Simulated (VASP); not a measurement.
# CoSi (P2_1) in VASP: single point with PBEsol

Aim: the single point of CoSi with PBEsol.

All numbers are computed with VASP 6.6.1; they aren't measurements. Logs are shortened: lines on timing, memory, paths and dates and some standing lists are left out, and cuts for length are marked.

## 1. The cell of the first run

The structure is monoclinic, space group P2_1 (No. 4). Conventional cell: a = 4.386 Å, b = 4.386 Å, c = 4.386 Å, α = 90.00°, β = 90.00°, γ = 90.00°. Co (site symmetry 1) has 7 Si at 2.29 to 2.40 Å and 6 Co at 2.70 Å within 3.0 Å. Within 3.0 Å of Co (site symmetry 1) lie 7 Si at 2.24 to 2.47 Å and 6 Co at 2.70 Å. Within 3.0 Å of Si (site symmetry 1) lie 7 Co at 2.24 to 2.47 Å and 6 Si at 2.71 Å. Within 3.0 Å of Si (site symmetry 1) lie 7 Co at 2.25 to 2.43 Å and 6 Si at 2.71 Å.

## 2. Single point, PBEsol (all Co atoms moved +0.075 Å, as atom 1 along Cartesian [0 0 1])

File INCAR:

```
ALGO = Normal
EDIFF = 1E-6
ENCUT = 520
GGA = PS
ISIF = 2
ISMEAR = 0
LASPH = T
LCHARG = F
LREAL = F
LWAVE = F
NBANDS = 36
NELM = 80
PREC = Accurate
SIGMA = 0.15
```

File KPOINTS:

```
k-points
0
Gamma
  10 10 10
```

File POSCAR:

```
CoSi
1.0
    4.3858255225      0.0000000000      0.0000000000
    0.0000000000      4.3858255225      0.0000000000
    0.0000000000      0.0000000000      4.3858255225
Co Si
4 4
Direct
    0.1456446743      0.1456446743      0.1627452178
    0.3543553257      0.8543553257      0.6627452178
    0.6456446743      0.3543553257      0.8714558692
    0.8543553257      0.6456446743      0.3714558692
    0.8433288496      0.8433288496      0.8433288496
    0.6566711504      0.1566711504      0.3433288496
    0.3433288496      0.6566711504      0.1566711504
    0.1566711504      0.3433288496      0.6566711504
```

Potentials or basis: VASP PAW PBE potentials, release 64 (Co, Si).

Launch:

```bash
$ cat potpaw_PBE.64/Co/POTCAR potpaw_PBE.64/Si/POTCAR > POTCAR
$ mpirun -np 1 vasp_std > vasp.out
```

OUTCAR:

```text
EDIFF = 1E-6
   ENCUT = 520
   GGA = PS
   ISIF = 2
   ISMEAR = 0
   LASPH = T
   LREAL = F
   NELM = 80
   PREC = Accurate

 ion  position               nearest neighbor table
   1  0.146  0.146  0.163-   6 2.29   7 2.31   8 2.33   5 2.34   6 2.38   8 2.38   7 2.40   4 2.70
                             2 2.70   2 2.70   3 2.70   4 2.70   3 2.70
   2  0.354  0.854  0.663-   5 2.29   8 2.31   7 2.33   6 2.34   5 2.38   7 2.38   8 2.40   1 2.70
                             3 2.70   3 2.70   4 2.70   4 2.70   1 2.70
   3  0.646  0.354  0.871-   6 2.24   7 2.25   5 2.32   8 2.34   5 2.41   8 2.43   6 2.47   1 2.70
                             4 2.70   2 2.70   2 2.70   4 2.70   1 2.70
   4  0.854  0.646  0.371-   5 2.24   8 2.25   6 2.32   7 2.34   6 2.41   7 2.43   5 2.47   1 2.70
                             3 2.70   2 2.70   1 2.70   2 2.70   3 2.70
   5  0.843  0.843  0.843-   4 2.24   2 2.29   3 2.32   1 2.34   2 2.38   3 2.41   4 2.47   6 2.71
                             7 2.71   8 2.71   6 2.71   8 2.71   7 2.71
   6  0.657  0.157  0.343-   3 2.24   1 2.29   4 2.32   2 2.34   1 2.38   4 2.41   3 2.47   8 2.71
                             5 2.71   5 2.71   7 2.71   7 2.71   8 2.71
   7  0.343  0.657  0.157-   3 2.25   1 2.31   2 2.33   4 2.34   2 2.38   1 2.40   4 2.43   6 2.71
                             8 2.71   8 2.71   5 2.71   6 2.71   5 2.71
   8  0.157  0.343  0.657-   4 2.25   2 2.31   1 2.33   3 2.34   1 2.38   2 2.40   3 2.43   6 2.71
                             7 2.71   7 2.71   5 2.71   5 2.71   6 2.71

  LATTYP: Found a simple cubic cell.
 ALAT       =     4.3858255225

  Lattice vectors:

 A1 = (   4.3858255225,   0.0000000000,   0.0000000000)
 A2 = (   0.0000000000,   4.3858255225,   0.0000000000)
 A3 = (   0.0000000000,   0.0000000000,   4.3858255225)

Analysis of symmetry for initial positions (statically):
=====================================================================
 Subroutine PRICEL returns:
 Original cell was already a primitive cell.

 Routine SETGRP: Setting up the symmetry group for a
 simple cubic supercell.

 Subroutine GETGRP returns: Found  2 space group operations
 (whereof  1 operations were pure point group operations)
 out of a pool of 48 trial point group operations.

The static configuration has the point symmetry C_1 .
 The point group associated with its full space group is C_2 .

Analysis of symmetry for dynamics (positions and initial velocities):
=====================================================================
 Subroutine PRICEL returns:
 Original cell was already a primitive cell.

 Routine SETGRP: Setting up the symmetry group for a
 simple cubic supercell.

 Subroutine GETGRP returns: Found  2 space group operations
 (whereof  1 operations were pure point group operations)
 out of a pool of 48 trial point group operations.

The dynamic configuration has the point symmetry C_1 .
 The point group associated with its full space group is C_2 .

 Subroutine INISYM returns: Found  2 space group operations
 (whereof  1 operations are pure point group operations),
 and found     1 'primitive' translations

----------------------------------------------------------------------------------------

                                     Primitive cell

  volume of cell :      84.3634

  direct lattice vectors                    reciprocal lattice vectors
     4.385825523  0.000000000  0.000000000     0.228007246  0.000000000  0.000000000
     0.000000000  4.385825523  0.000000000     0.000000000  0.228007246  0.000000000
     0.000000000  0.000000000  4.385825523     0.000000000  0.000000000  0.228007246

  length of vectors
     4.385825523  4.385825523  4.385825523     0.228007246  0.228007246  0.228007246

  position of ions in fractional coordinates (direct lattice)
     0.145644674  0.145644674  0.162745218
     0.354355326  0.854355326  0.662745218
     0.645644674  0.354355326  0.871455869
     0.854355326  0.645644674  0.371455869
     0.843328850  0.843328850  0.843328850
     0.656671150  0.156671150  0.343328850
     0.343328850  0.656671150  0.156671150
     0.156671150  0.343328850  0.656671150

  ion indices of the primitive-cell ions
   primitive index   ion index
                 1           1
                 2           2
                 3           3
                 4           4
                 5           5
                 6           6
                 7           7
                 8           8

----------------------------------------------------------------------------------------

 KPOINTS: k-points

Automatic generation of k-mesh.
 Grid dimensions read from file:
 generate k-points for:   10   10   10

 Generating k-lattice:

  Cartesian coordinates                     Fractional coordinates (reciprocal lattice)
     0.022800725  0.000000000  0.000000000     0.100000000  0.000000000  0.000000000
     0.000000000  0.022800725  0.000000000     0.000000000  0.100000000  0.000000000
     0.000000000  0.000000000  0.022800725     0.000000000  0.000000000  0.100000000

  Length of vectors
     0.022800725  0.022800725  0.022800725

  Shift w.r.t. Gamma in fractional coordinates (k-lattice)
     0.000000000  0.000000000  0.000000000

 Subroutine IBZKPT returns following result:
 ===========================================

 Found    312 irreducible k-points:

 Following reciprocal coordinates:
            Coordinates               Weight
  0.000000  0.000000  0.000000      1.000000
  0.100000  0.000000  0.000000      2.000000
  0.000000  0.100000  0.000000      2.000000
  0.000000  0.000000  0.100000      2.000000
  0.200000  0.000000  0.000000      2.000000
  0.000000  0.200000  0.000000      2.000000
[... 16 lines left out ...]
  0.100000  0.000000  0.200000      4.000000
 -0.100000  0.200000  0.000000      2.000000
 [... further k-points ...]
   k-points           NKPTS =    312   k-points in BZ     NKDIM =    312   number of bands    NBANDS=     36
   number of dos      NEDOS =    301   number of ions     NIONS =      8
   total plane-waves  NPLWV =  46656
   dimension x,y,z NGX =    36 NGY =   36 NGZ =   36
   dimension x,y,z NGXF=    72 NGYF=   72 NGZF=   72
   ions per type =               4   4
   NGX,Y,Z   is equivalent  to a cutoff of  13.65, 13.65, 13.65 a.u.
   NGXF,Y,Z  is equivalent  to a cutoff of  27.29, 27.29, 27.29 a.u.
 SYSTEM =  unknown system
   PREC   = accura    normal or accurate (medium, high low for compatibility)
   ISTART =      0    job   : 0-new  1-cont  2-samecut
   ICHARG =      2    charge: 1-file 2-atom 10-const
   ISPIN  =      1    spin polarized calculation?
   LNONCOLLINEAR =      F non collinear calculations
   LSORBIT =      F    spin-orbit coupling
   LASPH  =      T    aspherical Exc in radial PAW
   ENCUT  =  520.0 eV  38.22 Ry    6.18 a.u.   8.15  8.15  8.15*2*pi/ulx,y,z
   NELM   =     80;   NELMIN=  2; NELMDL= -5     # of ELM steps
   EDIFF  = 0.1E-05   stopping-criterion for ELM
   LREAL  =      F    real-space projection
   EDIFFG = 0.1E-04   stopping-criterion for IOM
   NSW    =      0    number of steps for IOM
   IBRION =     -1    ionic relax: 0-MD 1-quasi-New 2-CG
   NFREE  =      0    steps in history (QN), initial steepest desc. (CG)
   ISIF   =      2    stress and relaxation
   ISYM   =      2    0-nonsym 1-usesym 2-fastsym
   POTIM  = 0.5000    time-step for ionic-motion
   TEBEG  =    0.0;   TEEND  =   0.0 temperature during run
   PSTRESS=    0.0 pullay stress
   NELECT =      52.0000    total number of electrons
   NUPDOWN=      -1.0000    fix difference up-down
   EMIN   =  10.00;   EMAX   =-10.00  energy-range for DOS
   EFERMI =   0.00;   METHOD = LEGACY
   ISMEAR =     0;   SIGMA  =   0.15  broadening in eV -4-tet -1-fermi 0-gaus
   EFERMI_NEDOS =   21; number of points for ismear=-14 and -15
   IALGO  =     38    algorithm
   IMIX   =      4    mixing-type and parameters
     AMIX     =   0.40;   BMIX     =  1.00
     AMIX_MAG =   1.60;   BMIX_MAG =  1.00
  volume/ion in A,a.u.               =      10.55        71.16
  Fermi-wavevector in a.u.,A,eV,Ry     =   1.393236  2.632834 26.410347  1.941106
  Thomas-Fermi vector in A             =   2.516901
   LORBIT       =      0    0 simple, 1 ext, 2 COOP (PROOUT), +10 PAW based schemes
   GGA     = PS    functional components
   LHFCALC =     F    Hartree Fock is set to
   AEXX    =    0.0000 exact exchange contribution
   IVDW    =     0    specifies the selected vdW correction
   LEPSILON=     F    determine dielectric tensor
   LRPA    =     F    only Hartree local field effects (RPA)
 non-spin polarized calculation
 Gauss-broadening in eV      SIGMA  =   0.15
  energy-cutoff  :      520.00
  volume of cell :       84.36
 maximum number of plane-waves:      2301
 NGX is ok and might be reduce to    36
   NGX = 17   NGY = 17   NGZ = 17

 number of electron      51.9999986 magnetization

 Free energy of the ion-electron system (eV)
  ---------------------------------------------------
  ext. energy  EPLUGINS =         0.00000000
  ---------------------------------------------------
  free energy    TOTEN  =       -59.73288296 eV

  energy without entropy =      -59.71652495  energy(sigma->0) =      -59.72470395

 E-fermi :  12.5066     XC(G=0): -13.1276

 val. band max:       12.4771053610   @ k =   0.0000   0.0000   0.0000
 cond. band min:      12.5125122042   @ k =   0.5000   0.4000   0.4000
 fundamental gap:      0.0354068432
 Fermi energy:        12.5066417502

 k-point     1 :       0.0000    0.0000    0.0000
  band No.  band energies     occupation
      1      -1.4552      2.00000
      2       4.1366      2.00000
      3       4.1553      2.00000
      4       4.1749      2.00000
      5       6.8074      2.00000
      6       6.8328      2.00000
[... 28 lines left out ...]
     35      16.2145      0.00000
     36      17.4107      0.00000
[... 866 lines left out ...]
      6       7.1726      2.00000
[... 28 lines left out ...]
     35      17.2547      0.00000
     36      17.8251      0.00000

 [... further k-points ...]

------------------------ aborting loop because EDIFF is reached ----------------------------------------

  FORCE on cell =-STRESS in cart. coord.  units (eV):
  Direction    XX          YY          ZZ          XY          YZ          ZX
  --------------------------------------------------------------------------------------
  -------------------------------------------------------------------------------------
  Total        0.2472522      0.2551076      0.7383381     -0.5314128      0.0000000      0.0000000
  in kB        4.6956606      4.8448458     14.0220599    -10.0922628      0.0000000      0.0000000
  external PRESSURE =       7.8541888 kB  Pullay stress =       0.0000000 kB

 VOLUME and BASIS-vectors are now :
 -----------------------------------------------------------------------------
  energy-cutoff  :      520.00
  volume of cell :       84.36
      direct lattice vectors                 reciprocal lattice vectors
     4.385825523  0.000000000  0.000000000     0.228007246  0.000000000  0.000000000
     0.000000000  4.385825523  0.000000000     0.000000000  0.228007246  0.000000000
     0.000000000  0.000000000  4.385825523     0.000000000  0.000000000  0.228007246

 POSITION                                       TOTAL-FORCE (eV/Angst)
 -----------------------------------------------------------------------------------
      0.63877      0.63877      0.71377         0.007998     -0.075197     -0.632545
      1.55414      3.74705      2.90668        -0.007998      0.075197     -0.632545
      2.83168      1.55414      3.82205         0.034570     -0.035234     -0.688243
      3.74705      2.83168      1.62914        -0.034570      0.035234     -0.688243
      3.69869      3.69869      3.69869         0.161763      0.186977      0.667765
      2.88005      0.68713      1.50578        -0.161763     -0.186977      0.667765
      1.50578      2.88005      0.68713        -0.200668      0.141427      0.653023
      0.68713      1.50578      2.88005         0.200668     -0.141427      0.653023
 -----------------------------------------------------------------------------------
    total drift:                                0.000000      0.000000      0.000552

  FREE ENERGIE OF THE ION-ELECTRON SYSTEM (eV)
  ---------------------------------------------------
  free  energy   TOTEN  =       -59.7328829581 eV

  energy  without entropy=      -59.7165249471  energy(sigma->0) =      -59.72470395
```

Run time: 7 min. Hardware: 1 thread of Intel Xeon 6975P-C (Granite Rapids), shared host; peak memory 0.75 GiB.

Results:

```yaml
Free_energy: -59.7329 eV
Pressure: 0.8 GPa
Largest_force: 0.712 eV/Å
Band_gap_on_the_k_mesh: zero (bands 26 and 27 overlap by 0.22 eV)
```

Forces in eV/Å, atoms in the order of the input:
```
Co   0.008 -0.075 -0.633
Co  -0.008  0.075 -0.633
Co   0.035 -0.035 -0.688
Co  -0.035  0.035 -0.688
Si   0.162  0.187  0.668
Si  -0.162 -0.187  0.668
Si  -0.201  0.141  0.653
Si   0.201 -0.141  0.653
```

Stress tensor (GPa, compression positive):
```
 0.47 -1.01  0.00
-1.01  0.48  0.00
 0.00  0.00  1.40
```

Levels at points of the mesh, in eV from the Fermi level:
```tsv
k point	band 22	band 23	band 24	band 25	band 26	band 27	band 28	band 29	band 30	band 31
(0.00, 0.00, 0.00)	-0.97	-0.86	-0.85	-0.06	-0.04	-0.03	2.61	2.61	2.63	2.98
(0.50, 0.00, 0.00)	-1.11	-0.71	-0.71	-0.56	-0.52	0.99	1.02	1.54	1.58	4.30
(0.00, 0.50, 0.00)	-1.10	-0.73	-0.70	-0.55	-0.54	0.99	1.03	1.56	1.57	4.28
(0.00, 0.00, 0.50)	-1.13	-0.71	-0.71	-0.54	-0.54	1.01	1.01	1.56	1.56	4.31
(0.50, 0.50, 0.00)	-1.57	-1.09	-1.06	-0.12	-0.03	0.57	0.61	2.00	2.18	2.56
(0.00, 0.50, 0.50)	-1.59	-1.08	-1.08	-0.08	-0.08	0.59	0.59	2.09	2.09	2.58
(0.50, 0.00, 0.50)	-1.59	-1.08	-1.08	-0.08	-0.08	0.59	0.59	2.09	2.09	2.59
(0.50, 0.50, 0.50)	-1.33	-1.28	-1.28	-0.28	-0.28	-0.25	-0.25	5.48	5.48	5.65
```

Caveat: the cell differs from its parent crystal (all Co atoms moved +0.075 Å, as atom 1 along Cartesian [0 0 1]); the PAW data sets were made with another functional, which shifts forces and pressure a little; the run has no spin polarisation. Spin polarisation is off, so any magnetic state and its effect on volume and gap are missing.
